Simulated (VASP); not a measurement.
Zn5Ga3N3O5: single point with PBEsol

Zn5Ga3N3O5:

```
Zn Ga O N
1.0
     9.68951    0.00000    0.00000
     0.00000   11.16115    0.00000
     0.00000    0.00000   10.44769
Zn Ga O N
30 18 30 18
Direct
  0.16451 0.08387 0.23749
  0.17252 0.07933 0.75373
  0.00218 0.33507 0.25097
  0.00367 0.34960 0.74799
  0.49652 0.08787 0.24798
  0.33288 0.33162 0.24439
  0.32581 0.33357 0.75881
  0.16742 0.59168 0.24405
  0.16788 0.57607 0.74865
  0.83642 0.08305 0.25533
  0.66685 0.33677 0.24759
  0.66981 0.33840 0.75405
  0.50239 0.59091 0.25298
  0.81951 0.57193 0.74640
  0.67457 0.82659 0.23358
  0.66492 0.82283 0.75643
  0.01063 0.16595 0.99815
  0.33518 0.17104 0.48591
  0.32172 0.16951 0.01411
  0.15913 0.41075 0.50688
  0.99604 0.66456 0.00903
  0.66978 0.16794 0.49221
  0.66442 0.16751 0.00445
  0.33687 0.66048 0.49627
  0.84409 0.41564 0.50529
  0.83339 0.42316 0.99931
  0.66317 0.66331 0.00487
  0.50139 0.91563 0.49611
  0.49488 0.91260 0.00176
  0.83121 0.92191 0.00856
  0.49523 0.08203 0.75336
  0.99529 0.83151 0.23105
  0.00861 0.83530 0.74767
  0.83542 0.08745 0.74653
  0.50457 0.58479 0.75083
  0.32802 0.83034 0.23901
  0.32844 0.83361 0.75626
  0.83032 0.58908 0.25102
  0.99442 0.17220 0.49654
  0.17440 0.41490 0.99834
  0.99475 0.66027 0.49797
  0.50006 0.42319 0.49856
  0.49336 0.42006 0.00068
  0.33959 0.66655 0.00402
  0.16822 0.91775 0.50026
  0.17179 0.92113 0.00148
  0.66792 0.65774 0.50323
  0.83136 0.92090 0.49374
  0.99455 0.17084 0.18404
  0.99576 0.15735 0.68352
  0.34581 0.16195 0.68314
  0.16704 0.42271 0.17932
  0.00061 0.67835 0.68211
  0.66932 0.16849 0.18985
  0.66268 0.15263 0.69624
  0.50138 0.41846 0.18156
  0.49925 0.42179 0.68336
  0.34007 0.67419 0.69255
  0.83293 0.42462 0.18978
  0.49422 0.91280 0.19580
  0.49008 0.91986 0.69303
  0.84326 0.91964 0.68729
  0.15851 0.07811 0.44980
  0.00700 0.34125 0.94842
  0.50219 0.08025 0.44479
  0.50377 0.08059 0.93049
  0.34301 0.34145 0.44061
  0.15968 0.59435 0.44470
  0.17114 0.58257 0.94354
  0.99964 0.83437 0.44615
  0.00451 0.83553 0.92654
  0.83138 0.08804 0.92384
  0.65380 0.33530 0.44030
  0.65782 0.33735 0.94634
  0.32506 0.83953 0.43078
  0.83643 0.58795 0.93374
  0.67450 0.83083 0.45401
  0.66833 0.84090 0.93819
  0.33145 0.16631 0.20130
  0.17324 0.41720 0.68905
  0.99476 0.66691 0.19535
  0.33570 0.66991 0.18584
  0.16329 0.91131 0.18798
  0.17035 0.90868 0.68052
  0.83104 0.40819 0.69089
  0.67024 0.66118 0.18902
  0.66049 0.66669 0.68497
  0.83716 0.91992 0.19345
  0.16782 0.07705 0.93665
  0.00304 0.32694 0.43462
  0.33624 0.33461 0.94525
  0.83709 0.08088 0.44965
  0.50372 0.58334 0.44389
  0.49469 0.58076 0.93243
  0.32688 0.82815 0.93687
  0.83381 0.58813 0.43833
```

| Quantity | Value |
| --- | --- |
| Program | VASP 6.6.1 |
| Task | single point |
| Functional | PBEsol |
| Potentials or basis | VASP PAW PBE potentials, release 64 (Zn, Ga_d, O, N) |
| Cutoff | 700 eV |
| k mesh | 1 × 1 × 1, shifted |
| Occupations | fermi-dirac, width 0.05 eV |
| Spin | no spin polarisation |

The pressure is 0.3 GPa and the largest force is 0.091 eV/Å. The band gap on the k mesh is 1.07 eV.

Forces on the atoms (eV/Å):
```
Zn   0.009 -0.012  0.000
Zn  -0.004  0.000 -0.006
Zn   0.000  0.016  0.005
Zn   0.000 -0.013  0.009
Zn  -0.003  0.004 -0.010
Zn  -0.003 -0.006 -0.001
Zn   0.010 -0.001  0.003
Zn   0.004  0.008  0.010
Zn  -0.005  0.015  0.007
Zn  -0.013 -0.006  0.015
Zn   0.005  0.003  0.007
Zn  -0.017 -0.014  0.007
Zn  -0.010  0.002 -0.001
Zn   0.008  0.004 -0.006
Zn   0.012  0.000  0.010
Zn   0.003  0.003 -0.033
Zn  -0.005  0.003 -0.017
Zn  -0.025  0.006  0.007
Zn   0.002 -0.008 -0.004
Zn  -0.011  0.002 -0.005
Zn   0.021  0.014  0.012
Zn   0.024 -0.001  0.009
Zn   0.010 -0.005 -0.007
Zn   0.010  0.010  0.008
Zn   0.000  0.004 -0.009
Zn  -0.008 -0.006 -0.014
Zn  -0.002  0.003 -0.012
Zn  -0.004 -0.025  0.008
Zn  -0.018  0.008  0.009
Zn   0.028  0.002  0.017
Ga  -0.013  0.024  0.012
Ga  -0.020 -0.006 -0.051
Ga   0.039  0.005  0.014
Ga   0.016  0.024  0.010
Ga   0.035  0.019  0.041
Ga  -0.028 -0.037 -0.027
Ga  -0.029  0.002  0.028
Ga  -0.014  0.043 -0.005
Ga  -0.034  0.044 -0.033
Ga   0.038 -0.038 -0.017
Ga  -0.042 -0.059 -0.023
Ga   0.003  0.047 -0.019
Ga  -0.040  0.007 -0.030
Ga   0.034  0.012  0.024
Ga  -0.004  0.005  0.034
Ga   0.025  0.038  0.002
Ga  -0.003 -0.038  0.014
Ga  -0.023  0.057 -0.033
O   -0.010 -0.004 -0.001
O   -0.019 -0.006 -0.012
O    0.022 -0.008 -0.009
O   -0.001  0.002 -0.023
O    0.000  0.028  0.000
O    0.013 -0.011  0.029
O   -0.010 -0.021  0.009
O   -0.008  0.020 -0.023
O   -0.008  0.005 -0.013
O    0.010  0.021  0.009
O    0.015  0.024  0.028
O   -0.016 -0.007  0.025
O   -0.008  0.003  0.010
O   -0.001 -0.002 -0.008
O   -0.023 -0.029  0.006
O    0.025  0.000 -0.005
O    0.012 -0.001 -0.006
O   -0.021  0.000 -0.041
O    0.018  0.043  0.005
O   -0.038  0.002  0.005
O    0.015  0.005  0.007
O    0.007  0.004 -0.002
O    0.001  0.007 -0.021
O    0.002 -0.001 -0.027
O   -0.018  0.036  0.018
O   -0.028  0.014  0.012
O   -0.028  0.007 -0.009
O   -0.010  0.022 -0.026
O    0.031 -0.019  0.005
O    0.011 -0.008  0.013
N    0.008 -0.006  0.015
N    0.018 -0.015 -0.005
N   -0.046  0.037  0.049
N   -0.002  0.054 -0.032
N   -0.007 -0.052 -0.007
N    0.008 -0.022 -0.024
N    0.004 -0.011 -0.009
N    0.059 -0.047  0.043
N   -0.047 -0.030 -0.060
N    0.056 -0.017  0.045
N    0.005 -0.083  0.011
N   -0.005 -0.065  0.022
N    0.012  0.058  0.029
N    0.059 -0.058  0.038
N    0.061 -0.038  0.031
N   -0.034 -0.021 -0.028
N   -0.041 -0.022 -0.022
N    0.002  0.055 -0.005
```

Stress tensor (GPa, compression positive):
```
 0.35  0.01  0.12
 0.01  0.31 -0.03
 0.12 -0.03  0.36
```

Levels at points of the mesh, in eV from the valence-band top:
```csv
k point,band 430,band 431,band 432,band 433,band 434,band 435
"(0.25, 0.25, 0.25)",-0.18,-0.05,0.00,1.07,2.05,2.25
```

Wall time 16 min on 4 MPI ranks on Intel(R) Xeon(R) Platinum 8259CL CPU @ 2.50GHz (Skylake/Cascade Lake) (shared host), peak memory 0.68 GiB a rank.

Caveat: the PAW data sets were made with another functional, which shifts forces and pressure a little; a shifted mesh leaves out Γ, where band edges can lie. A k mesh can miss the band edges.
